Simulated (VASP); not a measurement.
# ClO (Pm-3m) in VASP: vibrations by perturbation theory with LDA

Aim: the vibrations by perturbation theory of ClO with LDA.

Program: VASP 6.6.1. These are calculated values, not measurements. Logs are shortened: lines on timing, memory, paths and dates and some standing lists are left out, and cuts for length are marked.

### Step 1. The cell of the first run

Symmetry: Pm-3m, No. 221, cubic system. Conventional cell: a = 3.185 Å, b = 3.185 Å, c = 3.185 Å, α = 90.00°, β = 90.00°, γ = 90.00°. Within 3.6 Å of Cl (site symmetry m-3m) lie 8 O at 2.76 Å and 6 Cl at 3.19 Å. Within 3.6 Å of O (site symmetry m-3m) lie 8 Cl at 2.76 Å and 6 O at 3.19 Å.

### Step 2. Vibrations by perturbation theory, LDA

File INCAR:

```
  PREC = Accurate
  ENCUT = 520
  EDIFF = 1E-8
  ISMEAR = 1
  SIGMA = 0.05
  LREAL = F
  LASPH = T
  NELM = 100
  ALGO = Normal
  ISIF = 2
  LWAVE = F
  LCHARG = F
  GGA = CA
  IBRION = 8
  NSW = 1
```

File KPOINTS:

```
Automatic mesh
0
Gamma
  10 10 10
```

File POSCAR:

```
ClO
1.0
    3.1852170000      0.0000000000      0.0000000000
    0.0000000000      3.1852170000      0.0000000000
    0.0000000000      0.0000000000      3.1852170000
Cl O
1 1
Direct
    0.0000000000      0.0000000000      0.0000000000
    0.5000000000      0.5000000000      0.5000000000
```

Potentials or basis: VASP PAW LDA potentials, release 64 (Cl, O).

On the command line:

```console
cat potpaw_LDA.64/Cl/POTCAR potpaw_LDA.64/O/POTCAR > POTCAR
mpirun -np 1 vasp_std > vasp.out
```

OUTCAR:

```text
PREC = Accurate
   ENCUT = 520
   EDIFF = 1E-8
   ISMEAR = 1
   LREAL = F
   LASPH = T
   NELM = 100
   ISIF = 2
   GGA = CA
   IBRION = 8
   NSW = 1

 ion  position               nearest neighbor table
   1  0.000  0.000  0.000-
   2  0.500  0.500  0.500-

  LATTYP: Found a simple cubic cell.
 ALAT       =     3.1852170000

  Lattice vectors:

 A1 = (   3.1852170000,   0.0000000000,   0.0000000000)
 A2 = (   0.0000000000,   3.1852170000,   0.0000000000)
 A3 = (   0.0000000000,   0.0000000000,   3.1852170000)

Analysis of symmetry for initial positions (statically):
=====================================================================
 Subroutine PRICEL returns:
 Original cell was already a primitive cell.

 Routine SETGRP: Setting up the symmetry group for a
 simple cubic supercell.

 Subroutine GETGRP returns: Found 48 space group operations
 (whereof 48 operations were pure point group operations)
 out of a pool of 48 trial point group operations.

The static configuration has the point symmetry O_h .

Analysis of symmetry for dynamics (positions and initial velocities):
=====================================================================
 Subroutine PRICEL returns:
 Original cell was already a primitive cell.

 Routine SETGRP: Setting up the symmetry group for a
 simple cubic supercell.

 Subroutine GETGRP returns: Found 48 space group operations
 (whereof 48 operations were pure point group operations)
 out of a pool of 48 trial point group operations.

The dynamic configuration has the point symmetry O_h .

 Subroutine INISYM returns: Found 48 space group operations
 (whereof 48 operations are pure point group operations),
 and found     1 'primitive' translations

----------------------------------------------------------------------------------------

                                     Primitive cell

  volume of cell :      32.3160

  direct lattice vectors                    reciprocal lattice vectors
     3.185217000  0.000000000  0.000000000     0.313950353  0.000000000  0.000000000
     0.000000000  3.185217000  0.000000000     0.000000000  0.313950353  0.000000000
     0.000000000  0.000000000  3.185217000     0.000000000  0.000000000  0.313950353

  length of vectors
     3.185217000  3.185217000  3.185217000     0.313950353  0.313950353  0.313950353

  position of ions in fractional coordinates (direct lattice)
     0.000000000  0.000000000  0.000000000
     0.500000000  0.500000000  0.500000000

  ion indices of the primitive-cell ions
   primitive index   ion index
                 1           1
                 2           2

----------------------------------------------------------------------------------------

 KPOINTS: Automatic mesh

Automatic generation of k-mesh.
 Grid dimensions read from file:
 generate k-points for:   10   10   10

 Generating k-lattice:

  Cartesian coordinates                     Fractional coordinates (reciprocal lattice)
     0.031395035  0.000000000  0.000000000     0.100000000  0.000000000  0.000000000
     0.000000000  0.031395035  0.000000000     0.000000000  0.100000000  0.000000000
     0.000000000  0.000000000  0.031395035     0.000000000  0.000000000  0.100000000

  Length of vectors
     0.031395035  0.031395035  0.031395035

  Shift w.r.t. Gamma in fractional coordinates (k-lattice)
     0.000000000  0.000000000  0.000000000

 Subroutine IBZKPT returns following result:
 ===========================================

 Found     56 irreducible k-points:

 Following reciprocal coordinates:
            Coordinates               Weight
  0.000000  0.000000  0.000000      1.000000
  0.100000  0.000000  0.000000      6.000000
  0.200000  0.000000  0.000000      6.000000
  0.300000  0.000000  0.000000      6.000000
  0.400000  0.000000  0.000000      6.000000
  0.500000  0.000000  0.000000      3.000000
[... 16 lines left out ...]
  0.200000  0.100000  0.100000     24.000000
  0.300000  0.100000  0.100000     24.000000
 [... further k-points ...]
   k-points           NKPTS =     56   k-points in BZ     NKDIM =     56   number of bands    NBANDS=     10
   number of dos      NEDOS =    301   number of ions     NIONS =      2
   total plane-waves  NPLWV =  13824
   dimension x,y,z NGX =    24 NGY =   24 NGZ =   24
   dimension x,y,z NGXF=    48 NGYF=   48 NGZF=   48
   ions per type =               1   1
   NGX,Y,Z   is equivalent  to a cutoff of  12.53, 12.53, 12.53 a.u.
   NGXF,Y,Z  is equivalent  to a cutoff of  25.05, 25.05, 25.05 a.u.
 SYSTEM =  unknown system
   PREC   = accura    normal or accurate (medium, high low for compatibility)
   ISTART =      0    job   : 0-new  1-cont  2-samecut
   ICHARG =      2    charge: 1-file 2-atom 10-const
   ISPIN  =      1    spin polarized calculation?
   LNONCOLLINEAR =      F non collinear calculations
   LSORBIT =      F    spin-orbit coupling
   LASPH  =      T    aspherical Exc in radial PAW
   ENCUT  =  520.0 eV  38.22 Ry    6.18 a.u.   5.92  5.92  5.92*2*pi/ulx,y,z
   NELM   =    100;   NELMIN=  2; NELMDL= -5     # of ELM steps
   EDIFF  = 0.1E-07   stopping-criterion for ELM
   LREAL  =      F    real-space projection
   EDIFFG = 0.1E-06   stopping-criterion for IOM
   NSW    =      1    number of steps for IOM
   IBRION =      8    ionic relax: 0-MD 1-quasi-New 2-CG
   NFREE  =      0    steps in history (QN), initial steepest desc. (CG)
   ISIF   =      2    stress and relaxation
   ISYM   =      2    0-nonsym 1-usesym 2-fastsym
   POTIM  = 0.5000    time-step for ionic-motion
   TEBEG  =    0.0;   TEEND  =   0.0 temperature during run
   PSTRESS=    0.0 pullay stress
   NELECT =      13.0000    total number of electrons
   NUPDOWN=      -1.0000    fix difference up-down
   EMIN   =  10.00;   EMAX   =-10.00  energy-range for DOS
   EFERMI =   0.00;   METHOD = LEGACY
   ISMEAR =     1;   SIGMA  =   0.05  broadening in eV -4-tet -1-fermi 0-gaus
   EFERMI_NEDOS =   21; number of points for ismear=-14 and -15
   IALGO  =     38    algorithm
   IMIX   =      4    mixing-type and parameters
     AMIX     =   0.40;   BMIX     =  1.00
     AMIX_MAG =   1.60;   BMIX_MAG =  1.00
  volume/ion in A,a.u.               =      16.16       109.04
  Fermi-wavevector in a.u.,A,eV,Ry     =   1.208510  2.283753 19.871261  1.460496
  Thomas-Fermi vector in A             =   2.344116
   LORBIT       =      0    0 simple, 1 ext, 2 COOP (PROOUT), +10 PAW based schemes
   GGA     = CA    functional components
   LHFCALC =     F    Hartree Fock is set to
   AEXX    =    0.0000 exact exchange contribution
   IVDW    =     0    specifies the selected vdW correction
   LEPSILON=     F    determine dielectric tensor
   LRPA    =     F    only Hartree local field effects (RPA)
 non-spin polarized calculation
 Methfessel and Paxton  Order N= 1 SIGMA  =   0.05
  energy-cutoff  :      520.00
  volume of cell :       32.32
 maximum number of plane-waves:       912
 NGX is ok and might be reduce to    24

--------------------------------------- Ionic step        1  -------------------------------------------

 number of electron      12.9999993 magnetization

 Free energy of the ion-electron system (eV)
  ---------------------------------------------------
  ext. energy  EPLUGINS =         0.00000000
  ---------------------------------------------------
  free energy    TOTEN  =        -4.13943945 eV

  energy without entropy =       -4.13967936  energy(sigma->0) =       -4.13951942

 E-fermi :   0.5504     XC(G=0): -10.3163

 val. band max:        0.5443823333   @ k =   0.5000   0.3000   0.3000
 cond. band min:       0.5508253662   @ k =   0.3000   0.3000   0.0000
 fundamental gap:      0.0064430329
 Fermi energy:         0.5503715753

 k-point     1 :       0.0000    0.0000    0.0000
  band No.  band energies     occupation
      1     -16.2090      2.00000
      2     -12.9380      2.00000
      3      -1.6000      2.00000
      4      -1.6000      2.00000
      5      -1.6000      2.00000
      6       1.3867     -0.00000
      7       1.3867     -0.00000
      8       1.3867     -0.00000
      9      10.1860      0.00000
     10      10.1860      0.00000
[... 287 lines left out ...]
 k-point    24 :       0.3000    0.1000    0.1000
  band No.  band energies     occupation
      1     -15.5813      2.00000
      2     -13.3414      2.00000
      3      -2.5307      2.00000
      4      -1.2433      2.00000
      5      -0.9091      2.00000
      6      -0.3434      2.00000
      7       0.6768     -0.00204
      8       1.0404     -0.00000
      9      11.7516      0.00000
     10      12.6488      0.00000

 [... further k-points ...]

------------------------ aborting loop because EDIFF is reached ----------------------------------------

  FORCE on cell =-STRESS in cart. coord.  units (eV):
  Direction    XX          YY          ZZ          XY          YZ          ZX
  --------------------------------------------------------------------------------------
  -------------------------------------------------------------------------------------
  Total       -3.4303209     -3.4303209     -3.4303209     -0.0000000      0.0000000     -0.0000000
  in kB     -170.0702145   -170.0702145   -170.0702145     -0.0000000      0.0000000     -0.0000000
  external PRESSURE =    -170.0702145 kB  Pullay stress =       0.0000000 kB

 VOLUME and BASIS-vectors are now :
 -----------------------------------------------------------------------------
  energy-cutoff  :      520.00
  volume of cell :       32.32
      direct lattice vectors                 reciprocal lattice vectors
     3.185217000  0.000000000  0.000000000     0.313950353  0.000000000  0.000000000
     0.000000000  3.185217000  0.000000000     0.000000000  0.313950353  0.000000000
     0.000000000  0.000000000  3.185217000     0.000000000  0.000000000  0.313950353

 POSITION                                       TOTAL-FORCE (eV/Angst)
 -----------------------------------------------------------------------------------
      0.00000      0.00000      0.00000         0.000000      0.000000      0.000000
      1.59261      1.59261      1.59261         0.000000      0.000000      0.000000
 -----------------------------------------------------------------------------------
    total drift:                                0.000000      0.000000     -0.000000

  FREE ENERGIE OF THE ION-ELECTRON SYSTEM (eV)
  ---------------------------------------------------
  free  energy   TOTEN  =        -4.1394394545 eV

  energy  without entropy=       -4.1396793596  energy(sigma->0) =       -4.13951942

[... ionic steps 2 to 3 ...]

--------------------------------------- Ionic step        4  -------------------------------------------

------------------------ aborting loop because EDIFF is reached ----------------------------------------

[... ionic steps 5 to 6 ...]

--------------------------------------- Ionic step        7  -------------------------------------------

 Free energy of the ion-electron system (eV)
  ---------------------------------------------------
  ---------------------------------------------------
  free energy    TOTEN  =        -0.35425039 eV

  energy without entropy =       -0.35425039

------------------------ aborting loop because EDIFF is reached ----------------------------------------

 INTERNAL STRAIN TENSOR  FOR ION    2  DIRECTION 1   (eV/Angst):
 -----------------------------------------------------------------------------
     0.02540 -0.00000  0.00000
    -0.00000 -0.00544  0.00000
     0.00000  0.00000 -0.00544

 INTERNAL STRAIN TENSOR FOR ION    2 for displacements in x,y,z  (eV/Angst):
          X           Y           Z          XY          YZ          ZX
  --------------------------------------------------------------------------------
  x     0.00000     0.00000     0.00000     0.00000     0.00000     0.00000
  y     0.00000     0.00000     0.00000     0.00000     0.00000     0.00000
  z     0.00000     0.00000     0.00000     0.00000     0.00000     0.00000

 SECOND DERIVATIVES (NOT SYMMETRIZED)
 ------------------------------------
               1X          1Y          1Z          2X          2Y          2Z
  1X     3.125995   -0.000000   -0.000000   -3.125995    0.000000    0.000000
  1Y    -0.000000    3.125995    0.000000    0.000000   -3.125995   -0.000000
  1Z    -0.000000   -0.000000    3.125995    0.000000    0.000000   -3.125995
  2X    -3.153579   -0.000000    0.000000    3.153579    0.000000   -0.000000
  2Y    -0.000000   -3.153579   -0.000000    0.000000    3.153579    0.000000
  2Z    -0.000000   -0.000000   -3.153579    0.000000    0.000000    3.153579

 Eigenvectors and eigenvalues of the dynamical matrix
 ----------------------------------------------------

   1 f  =    0.016950 THz     0.106501 2PiTHz    0.565396 cm-1     0.070100 meV
             X         Y         Z           dx          dy          dz
      0.000000  0.000000  0.000000     0.587756    0.587756   -0.000000
      1.592609  1.592609  1.592609     0.393119    0.393119    0.000000
[... 21 lines left out ...]
   6 f/i=    8.349893 THz    52.463925 2PiTHz  278.522450 cm-1    34.532367 meV
             X         Y         Z           dx          dy          dz
      0.000000  0.000000  0.000000     0.000000   -0.555955    0.000000
      1.592609  1.592609  1.592609    -0.000000    0.831213    0.000000

--------------------------------------------------------------------------------------------------------

 ELASTIC MODULI CONTR FROM IONIC RELAXATION (kBar)
 Direction    XX          YY          ZZ          XY          YZ          ZX
 --------------------------------------------------------------------------------
 XX           0.0000      0.0000      0.0000      0.0000      0.0000      0.0000
 YY           0.0000      0.0000      0.0000      0.0000      0.0000      0.0000
 ZZ           0.0000      0.0000      0.0000      0.0000      0.0000      0.0000
 XY           0.0000      0.0000      0.0000      0.0000      0.0000      0.0000
 YZ           0.0000      0.0000      0.0000      0.0000      0.0000      0.0000
 ZX           0.0000      0.0000      0.0000      0.0000      0.0000      0.0000
 --------------------------------------------------------------------------------
```

Wall time 72 s (1 thread of Intel Xeon Platinum 8375C at 2.90GHz (Ice Lake), shared host); peak memory 0.2 GiB.

What came out:

```yaml
Highest_phonon_frequency_at_Γ_LO-TO_splitting_left_out: 1 cm⁻¹
Most_unstable_mode: 279i cm⁻¹
```

Phonon frequencies in cm⁻¹ (negative: imaginary):
| q point | frequencies |
| --- | --- |
| (0.000, 0.000, 0.000) | -279 -279 -279 1 1 1 |

Caveat: the cell stands under pressure or tension, which shifts response properties; some modes are imaginary.
